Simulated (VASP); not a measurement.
Input of a VASP 6.6.1 run:

File INCAR:

```
PREC = Accurate ; ENCUT = 520
EDIFF = 1E-8 ; ISMEAR = -1
SIGMA = 0.05 ; LREAL = F
LASPH = T ; NELM = 120
ALGO = Normal ; ISIF = 2
LWAVE = F ; LCHARG = F
GGA = PS ; LEFG = T
NBANDS = 11 ; GGA_COMPAT = F
```

KPOINTS

```
Automatic mesh
0
Gamma
  18 18 18
```

File POSCAR:

```
C
1.0
    0.0000000000      2.1695400000      3.3480000000
    1.2525600000      0.0000000000      3.3480000000
    1.2525600000      2.1695400000      0.0000000000
C
2
Direct
    0.1666700000      0.8333300000      0.1666700000
    0.8333300000      0.1666700000      0.8333300000
```

Potentials or basis: VASP PAW PBE potentials, release 64 (C).

Command:

```bash
$ cat potpaw_PBE.64/C/POTCAR > POTCAR
$ mpirun -np 1 vasp_std > vasp.out
```

Task: Estimate the largest force.

Result: 0.004 eV/Å.

Task: Estimate the pressure.

Result: -13.4 GPa.

Forces on the atoms (eV/Å):
```
C    0.000  0.004  0.000
C    0.000 -0.004  0.000
```

Caveat: the cell differs from its parent crystal (equal xx and yy strain of +2 %); the stress differs along the axes, from -21 to 2 GPa; this functional lacks dispersion, which binds layers or chains, so the pressure and a relaxed spacing across them are unreliable; without QUAD_EFG the Cq values of the log hold for a quadrupole moment of 1 mb, not for the nuclei; the PAW data sets were made with another functional, which shifts forces and pressure a little.

The VASP run behind this (2 atoms in its input) needed 2.6 min (wall time) on one MPI rank of Intel Xeon Platinum 8375C (Ice Lake). The host was shared, so the time is rough.
